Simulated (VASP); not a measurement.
# Na3N in VASP: single point with PBEsol

Aim: the single point of Na3N with PBEsol.

All numbers are computed with VASP 6.6.1; they aren't measurements. Logs are shortened: lines on timing, memory, paths and dates and some standing lists are left out, and cuts for length are marked.

### Step 1. The cell of the first run

The cell holds a slab with vacuum, 4 atoms: a = 3.609 Å, b = 3.609 Å, c = 24.894 Å, α = 90.00°, β = 90.00°, γ = 109.47°.

### Step 2. Single point, PBEsol

The input, INCAR:

```
  PREC = Accurate
  ENCUT = 520
  EDIFF = 1E-6
  ISMEAR = 0
  SIGMA = 0.1
  LREAL = False
  LASPH = True
  NELM = 120
  ALGO = Normal
  ISIF = 2
  LWAVE = False
  LCHARG = False
  LDIPOL = True
  IDIPOL = 3
  DIPOL = 0.5 0.5 0.512
  GGA = PS
  NBANDS = 21
  GGA_COMPAT = False
  NELMDL = -8
```

The input, KPOINTS:

```
Automatic mesh
0
Gamma
  9 9 1
```

The input, POSCAR:

```
Na3N
1.0
    3.6090446020      0.0000000000      0.0000000000
   -1.2030148673      3.4026398823      0.0000000000
    0.0000000000      0.0000000000     24.8935451559
Na N
3 1
Direct
    0.5000000000      0.5000000000      0.3414539772
    0.0000000000      0.0000000000      0.4563514967
    0.5000000000      0.5000000000      0.5801798873
    0.5000000000      0.5000000000      0.6688087108
```

Potentials or basis: VASP PAW PBE potentials, release 64 (Na_pv, N).

Run with:

```bash
$ cat potpaw_PBE.64/Na_pv/POTCAR potpaw_PBE.64/N/POTCAR > POTCAR
$ mpirun -np 1 vasp_std > vasp.out
```

OUTCAR:

```text
PREC = Accurate
   ENCUT = 520
   EDIFF = 1E-6
   ISMEAR = 0
   LREAL = False
   LASPH = True
   NELM = 120
   ISIF = 2
   GGA = PS
   NELMDL = -8

 ion  position               nearest neighbor table
   1  0.500  0.500  0.341-
   2  0.000  0.000  0.456-
   3  0.500  0.500  0.580-   4 2.21
   4  0.500  0.500  0.669-   3 2.21

  LATTYP: Found a base centered orthorhombic cell.
 ALAT       =     4.1673657450
 B/A-ratio  =     1.4142135624
 C/A-ratio  =     5.9734486193

  Lattice vectors:

 A1 = (   3.6090446020,   0.0000000000,   0.0000000000)
 A2 = (  -1.2030148673,   3.4026398823,   0.0000000000)
 A3 = (   0.0000000000,   0.0000000000,  24.8935451559)

Analysis of symmetry for initial positions (statically):
=====================================================================
 Subroutine PRICEL returns:
 Original cell was already a primitive cell.

 Routine SETGRP: Setting up the symmetry group for a
 base centered orthorhombic supercell.

 Subroutine GETGRP returns: Found  4 space group operations
 (whereof  4 operations were pure point group operations)
 out of a pool of  8 trial point group operations.

The static configuration has the point symmetry C_2v.

Analysis of symmetry for dynamics (positions and initial velocities):
=====================================================================
 Subroutine PRICEL returns:
 Original cell was already a primitive cell.

 Routine SETGRP: Setting up the symmetry group for a
 base centered orthorhombic supercell.

 Subroutine GETGRP returns: Found  4 space group operations
 (whereof  4 operations were pure point group operations)
 out of a pool of  8 trial point group operations.

The dynamic configuration has the point symmetry C_2v.

 Subroutine INISYM returns: Found  4 space group operations
 (whereof  4 operations are pure point group operations),
 and found     1 'primitive' translations

----------------------------------------------------------------------------------------

                                     Primitive cell

  volume of cell :     305.6997

  direct lattice vectors                    reciprocal lattice vectors
     3.609044602  0.000000000  0.000000000     0.277081641  0.097963154  0.000000000
    -1.203014867  3.402639882  0.000000000     0.000000000  0.293889461  0.000000000
     0.000000000  0.000000000 24.893545156     0.000000000  0.000000000  0.040171056

  length of vectors
     3.609044602  3.609044602 24.893545156     0.293889461  0.293889461  0.040171056

  position of ions in fractional coordinates (direct lattice)
     0.500000000  0.500000000  0.341453977
     0.000000000  0.000000000  0.456351497
     0.500000000  0.500000000  0.580179887
     0.500000000  0.500000000  0.668808711

  ion indices of the primitive-cell ions
   primitive index   ion index
                 1           1
                 2           2
                 3           3
                 4           4

----------------------------------------------------------------------------------------

 KPOINTS: Automatic mesh

Automatic generation of k-mesh.
 Grid dimensions read from file:
 generate k-points for:    9    9    1

 Generating k-lattice:

  Cartesian coordinates                     Fractional coordinates (reciprocal lattice)
     0.030786849  0.010884795  0.000000000     0.111111111  0.000000000  0.000000000
     0.000000000  0.032654385  0.000000000     0.000000000  0.111111111  0.000000000
     0.000000000  0.000000000  0.040171056     0.000000000  0.000000000  1.000000000

  Length of vectors
     0.032654385  0.032654385  0.040171056

  Shift w.r.t. Gamma in fractional coordinates (k-lattice)
     0.000000000  0.000000000  0.000000000

 Subroutine IBZKPT returns following result:
 ===========================================

 Found     25 irreducible k-points:

 Following reciprocal coordinates:
            Coordinates               Weight
  0.000000  0.000000  0.000000      1.000000
  0.111111  0.000000  0.000000      4.000000
  0.222222  0.000000  0.000000      4.000000
  0.333333  0.000000  0.000000      4.000000
  0.444444  0.000000  0.000000      4.000000
  0.111111  0.111111  0.000000      2.000000
[... 16 lines left out ...]
 -0.333333  0.333333  0.000000      2.000000
  0.444444  0.444444  0.000000      2.000000
   k-points           NKPTS =     25   k-points in BZ     NKDIM =     25   number of bands    NBANDS=     21
   number of dos      NEDOS =    301   number of ions     NIONS =      4
   total plane-waves  NPLWV = 150528
   dimension x,y,z NGX =    28 NGY =   28 NGZ =  192
   dimension x,y,z NGXF=    56 NGYF=   56 NGZF=  384
   ions per type =               3   1
   NGX,Y,Z   is equivalent  to a cutoff of  12.90, 12.90, 12.82 a.u.
   NGXF,Y,Z  is equivalent  to a cutoff of  25.80, 25.80, 25.64 a.u.
 SYSTEM =  unknown system
   PREC   = accura    normal or accurate (medium, high low for compatibility)
   ISTART =      0    job   : 0-new  1-cont  2-samecut
   ICHARG =      2    charge: 1-file 2-atom 10-const
   ISPIN  =      1    spin polarized calculation?
   LNONCOLLINEAR =      F non collinear calculations
   LSORBIT =      F    spin-orbit coupling
   LASPH  =      T    aspherical Exc in radial PAW
   ENCUT  =  520.0 eV  38.22 Ry    6.18 a.u.   6.71  6.71 46.29*2*pi/ulx,y,z
   NELM   =    120;   NELMIN=  2; NELMDL= -8     # of ELM steps
   EDIFF  = 0.1E-05   stopping-criterion for ELM
   LREAL  =      F    real-space projection
   EDIFFG = 0.1E-04   stopping-criterion for IOM
   NSW    =      0    number of steps for IOM
   IBRION =     -1    ionic relax: 0-MD 1-quasi-New 2-CG
   NFREE  =      0    steps in history (QN), initial steepest desc. (CG)
   ISIF   =      2    stress and relaxation
   ISYM   =      2    0-nonsym 1-usesym 2-fastsym
   POTIM  = 0.5000    time-step for ionic-motion
   TEBEG  =    0.0;   TEEND  =   0.0 temperature during run
   PSTRESS=    0.0 pullay stress
   NELECT =      26.0000    total number of electrons
   NUPDOWN=      -1.0000    fix difference up-down
   EMIN   =  10.00;   EMAX   =-10.00  energy-range for DOS
   EFERMI =   0.00;   METHOD = LEGACY
   ISMEAR =     0;   SIGMA  =   0.10  broadening in eV -4-tet -1-fermi 0-gaus
   EFERMI_NEDOS =   21; number of points for ismear=-14 and -15
   IALGO  =     38    algorithm
   IMIX   =      4    mixing-type and parameters
     AMIX     =   0.40;   BMIX     =  1.00
     AMIX_MAG =   1.60;   BMIX_MAG =  1.00
  volume/ion in A,a.u.               =      76.42       515.74
  Fermi-wavevector in a.u.,A,eV,Ry     =   0.719948  1.360504  7.052236  0.518325
  Thomas-Fermi vector in A             =   1.809274
   LORBIT       =      0    0 simple, 1 ext, 2 COOP (PROOUT), +10 PAW based schemes
   GGA     = PS    functional components
   LHFCALC =     F    Hartree Fock is set to
   AEXX    =    0.0000 exact exchange contribution
   IVDW    =     0    specifies the selected vdW correction
   LEPSILON=     F    determine dielectric tensor
   LRPA    =     F    only Hartree local field effects (RPA)
 non-spin polarized calculation
 Gauss-broadening in eV      SIGMA  =   0.10
  energy-cutoff  :      520.00
  volume of cell :      305.70
 maximum number of plane-waves:      8256
   NGX = 13   NGY = 13   NGZ = 93

 number of electron      26.0000026 magnetization

 dipolmoment           0.000000      0.000000      0.346392 electrons x Angstroem

 Free energy of the ion-electron system (eV)
  ---------------------------------------------------
  ext. energy  EPLUGINS =         0.00000000
  ---------------------------------------------------
  free energy    TOTEN  =        -6.20025132 eV

  energy without entropy =       -6.15677594  energy(sigma->0) =       -6.17851363

 E-fermi :  -3.3431     XC(G=0):  -3.3155

 val. band max:       -3.3438018736   @ k =  -0.4444   0.4444   0.0000
 cond. band min:      -3.3429077862   @ k =  -0.3333   0.1111   0.0000
 fundamental gap:      0.0008940874
 Fermi energy:        -3.3430815529

 k-point     1 :       0.0000    0.0000    0.0000
  band No.  band energies     occupation
      1     -28.3194      2.00000
      2     -28.2862      2.00000
      3     -28.2834      2.00000
      4     -28.0853      2.00000
      5     -28.0677      2.00000
      6     -28.0620      2.00000
[... 13 lines left out ...]
     20       2.3303      0.00000
     21       3.7719      0.00000

 k-point     2 :       0.1111    0.0000    0.0000
  band No.  band energies     occupation
      1     -28.3190      2.00000
      2     -28.2886      2.00000
      3     -28.2845      2.00000
      4     -28.0849      2.00000
      5     -28.0697      2.00000
      6     -28.0635      2.00000
[... 13 lines left out ...]
     20       2.4792      0.00000
     21       3.6743      0.00000

 k-point     3 :       0.2222    0.0000    0.0000
  band No.  band energies     occupation
      1     -28.3180      2.00000
      2     -28.2967      2.00000
      3     -28.2851      2.00000
      4     -28.0840      2.00000
      5     -28.0771      2.00000
      6     -28.0648      2.00000
[... 13 lines left out ...]
     20       1.6638      0.00000
     21       2.6217      0.00000
[... 457 lines left out ...]
 k-point    23 :      -0.3333    0.3333    0.0000
  band No.  band energies     occupation
      1     -28.3153      2.00000
      2     -28.3087      2.00000
      3     -28.2968      2.00000
      4     -28.0875      2.00000
      5     -28.0813      2.00000
      6     -28.0784      2.00000
[... 13 lines left out ...]
     20       2.2639      0.00000
     21       2.4292      0.00000

 k-point    24 :       0.4444    0.4444    0.0000
  band No.  band energies     occupation
      1     -28.3160      2.00000
      2     -28.3140      2.00000
      3     -28.3006      2.00000
      4     -28.0948      2.00000
      5     -28.0822      2.00000
      6     -28.0801      2.00000
[... 13 lines left out ...]
     20       1.3250      0.00000
     21       1.7874      0.00000

 [... further k-points ...]

------------------------ aborting loop because EDIFF is reached ----------------------------------------

 vacuum level on the upper side and lower side of the slab       (xc-potential included)         2.494        -2.504

  FORCE on cell =-STRESS in cart. coord.  units (eV):
  Direction    XX          YY          ZZ          XY          YZ          ZX
  --------------------------------------------------------------------------------------
  -------------------------------------------------------------------------------------
  Total       -1.3042997     -1.1609712      0.0370845      0.2026971      0.0000000      0.0000000
  in kB       -6.8358575     -6.0846704      0.1943606      1.0623391      0.0000000      0.0000000
  external PRESSURE =      -4.2420558 kB  Pullay stress =       0.0000000 kB

 VOLUME and BASIS-vectors are now :
 -----------------------------------------------------------------------------
  energy-cutoff  :      520.00
  volume of cell :      305.70
      direct lattice vectors                 reciprocal lattice vectors
     3.609044602  0.000000000  0.000000000     0.277081641  0.097963154  0.000000000
    -1.203014867  3.402639882  0.000000000     0.000000000  0.293889461  0.000000000
     0.000000000  0.000000000 24.893545156     0.000000000  0.000000000  0.040171056

 POSITION                                       TOTAL-FORCE (eV/Angst)
 -----------------------------------------------------------------------------------
      1.20301      1.70132      8.50000        -0.000000      0.000000      0.003135
      0.00000      0.00000     11.36021        -0.000000      0.000000      0.001106
      1.20301      1.70132     14.44273         0.000000      0.000000     -0.024801
      1.20301      1.70132     16.64902        -0.000000      0.000000      0.020561
 -----------------------------------------------------------------------------------
    total drift:                                0.000000      0.000000     -0.000488

  FREE ENERGIE OF THE ION-ELECTRON SYSTEM (eV)
  ---------------------------------------------------
  free  energy   TOTEN  =        -6.2002513183 eV

  energy  without entropy=       -6.1567759399  energy(sigma->0) =       -6.17851363

 vacuum level on the upper side and lower side of the slab         4.599        -0.505
```

Run time: 11 min. Hardware: 1 thread of Intel Xeon 8259CL, shared host; peak memory 0.46 GiB.

Results:

* Free energy: -6.2003 eV
* Largest force: 0.025 eV/Å
* Band gap on the k mesh: zero (bands 13 and 14 overlap by 0.37 eV)

Forces in eV/Å, atoms in the order of the input:
```
Na   0.000  0.000  0.003
Na   0.000  0.000  0.001
Na   0.000  0.000 -0.025
N    0.000  0.000  0.021
```

Caveat: the PAW data sets were made with another functional, which shifts forces and pressure a little.
